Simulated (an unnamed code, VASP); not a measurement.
# Two plane-wave programs on CoO

```xyz
2
Lattice="1.5055 0.8692 2.4399 -1.5055 0.8692 2.4399 0.0000 -1.7384 2.4399" Properties=species:S:1:pos:R:3 pbc="T T T"
Co    0.0000    0.0000    0.0000
O     0.0000    0.0000    3.6599
```

Alike in both runs: task relaxation of cell and atoms; functional PBEsol; k mesh 18 × 18 × 18; occupations gaussian, width 0.1 eV; collinear spin.

|  | VASP | unnamed code |
| --- | --- | --- |
| version | VASP 6.6.1 | unnamed code |
| potentials or method | VASP PAW PBE potentials, release 64 (Co, O) | scalar-relativistic, plane waves, PAW |
| plane-wave cutoff (eV) | 600 | 420 |
| valence electrons in the cell | 15 | 23 |

The unnamed code gave:

- gap on the k mesh at the Fermi level, each at its own relaxed structure (eV): none
- net moment per atom (μB): 1.36
- size of the moment on the site where the two differ most (μB): 2.32
- relaxed volume (Å³/atom): 8.96
- relaxed length of the cell vector where the two differ most in proportion (Å): 2.833

Question: What did VASP give for the same quantities?

Answer: gap on the k mesh at the Fermi level, each at its own relaxed structure (eV): none; net moment per atom (μB): 1.33; size of the moment on the site where the two differ most (μB): 2.35; relaxed volume (Å³/atom): 8.91; relaxed length of the cell vector where the two differ most in proportion (Å): 2.831.

VASP's potentials were made for PBE, not for PBEsol. Site moments also hang on the region over which each program counts them. A gap of «none» marks a metal or a gap that the smearing closes. VASP's potentials hold 15 valence electrons a cell and the unnamed code's 23, so a difference there can come from the potentials and not from the codes.

How long it took:

- unnamed code: 157 s of wall time on 1 thread of an Intel Xeon 6975P-C (Granite Rapids), started by `dft run input.yaml --threads 1 --pin off --max-ram 2560MiB --backend cpu --events-out ev --progress --plain --runs-dir out`.

Each run was timed once on a host shared with other jobs, which can slow it. The unnamed code's time covers its whole relaxation, of 11 steps. The unnamed code was a development build. These times show the scale of the cost.
